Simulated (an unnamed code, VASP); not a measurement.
## CaPb3S4 in VASP and in the unnamed code

Contents of INCAR:

```
PREC = Accurate
ENCUT = 520
EDIFF = 1E-6
ISMEAR = 0
SIGMA = 0.01
LREAL = False
LASPH = True
NELM = 60
ALGO = Normal
ISIF = 2
LWAVE = False
LCHARG = True
GGA = PE
LELF = True
LVHAR = True
NBANDS = 48
```

KPOINTS

```
Automatic mesh
0
Gamma
  4 4 4
```

Contents of POSCAR:

```
CaPb3S4
1.0
    5.9525986966      0.0000000000      0.0000000000
    0.0000000000      5.9525986966      0.0000000000
    0.0000000000      0.0000000000      5.9525986966
Pb S Ca
3 4 1
Direct
    0.5000000000      0.0000000000      0.0000000000
    0.0000000000      0.5000000000      0.0000000000
    0.0000000000      0.0000000000      0.5000000000
    0.0000000000      0.5000000000      0.5000000000
    0.5000000000      0.0000000000      0.5000000000
    0.5000000000      0.5000000000      0.0000000000
    0.0000000000      0.0000000000      0.0000000000
    0.5000000000      0.5000000000      0.5000000000
```

Input for the unnamed code:

```yaml
crystal:
  lattice:
    - [5.9525986966, 0.0, 0.0]
    - [0.0, 5.9525986966, 0.0]
    - [0.0, 0.0, 5.9525986966]
  atoms:
    - { symbol: Pb, position: [0.5, 0.0, 0.0] }
    - { symbol: S, position: [0.0, 0.5, 0.5] }
    - { symbol: Pb, position: [0.0, 0.5, 0.0] }
    - { symbol: S, position: [0.5, 0.0, 0.5] }
    - { symbol: Pb, position: [0.0, 0.0, 0.5] }
    - { symbol: S, position: [0.5, 0.5, 0.0] }
    - { symbol: Ca, position: [0.5, 0.5, 0.5] }
    - { symbol: S, position: [0.0, 0.0, 0.0] }
kpoints:
  mp_grid: { grid: [4, 4, 4] }
hamiltonian:
  xc: pbe
scf:
  occupations: { method: fixed }
  n_extra_bands: 6
output:
  forces: true
  stress: true
  eigenvalues: true
```

Alike in both runs: task single point; functional PBE; k mesh 4 × 4 × 4; no spin polarisation.

|  | VASP | unnamed code |
| --- | --- | --- |
| version | VASP 6.6.1 | unnamed code |
| potentials or method | VASP PAW PBE potentials, release 64 (Pb_d, S, Ca_sv) | plane waves, PAW |
| plane-wave cutoff (eV) | 520 | 420 |
| occupations | gaussian, width 0.01 eV | fixed |
| valence electrons in the cell | 76 | 76 |

The unnamed code gave:

| Quantity | Value |
| --- | --- |
| gap on the k mesh at the Fermi level (eV) | 0.47 |
| pressure (GPa) | 0.0 |

Q: What did VASP give for the same quantities?

A: gap on the k mesh at the Fermi level (eV): 0.48; pressure (GPa): 0.0.

Neither program's run includes spin-orbit coupling.

How long it took:

|  | VASP | unnamed code |
| --- | --- | --- |
| wall time | not given | 2.9 s |
| run on | 1 core | 2 threads |
| processor | Intel Xeon 6975P-C (Granite Rapids) | Arm Neoverse V2 |
| launch command | `mpirun -np 1 vasp_std > vasp.out` | `dft run input.yaml --threads 2 --pin off --max-ram 3686MiB --backend cpu --events-out ev --progress --plain --runs-dir out` |

Each time is that of a single run on a shared host, so it is rough. A time includes anything else that the run computed. The unnamed code was a development build. These times show the scale of the cost.
